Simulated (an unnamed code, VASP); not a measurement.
# Two plane-wave programs on GaP

```
Ga P
1.0
     0.00000    2.69825    2.69825
     2.69825    0.00000    2.69825
     2.69825    2.69825    0.00000
Ga P
1 1
Direct
  0.00000 0.00000 0.00000
  0.25000 0.25000 0.25000
```

Alike in both runs: task single point; functional r2SCAN; k mesh 8 × 8 × 8; no spin polarisation.

|  | VASP | unnamed code |
| --- | --- | --- |
| version | VASP 6.6.1 | unnamed code |
| potentials or method | VASP PAW PBE potentials, release 64 (Ga_d, P) | scalar-relativistic, plane waves, PAW |
| plane-wave cutoff (eV) | 550 | 500 |
| occupations | gaussian, width 0.01 eV | fixed |
| valence electrons in the cell | 18 | 18 |

```tsv
	VASP	unnamed code	unnamed code less VASP
gap on the k mesh at the Fermi level (eV)	1.85	1.85	-0.004
least direct gap on the mesh (eV)	2.61	2.63	+0.023
```

VASP's potentials were made for PBE, not for r2SCAN.

Run times:

- unnamed code: 1.4 s of wall time on 4 threads of an AMD EPYC 7R43 (Zen 3), started by `dft run input.yaml --threads 4 --pin off --max-ram 8192MiB --backend cpu --events-out ev --progress --plain --runs-dir out`.

Each run was timed once on a host shared with other jobs, which can slow it. A run may also have computed things that aren't shown. The unnamed code was a development build. These times show the scale of the cost.
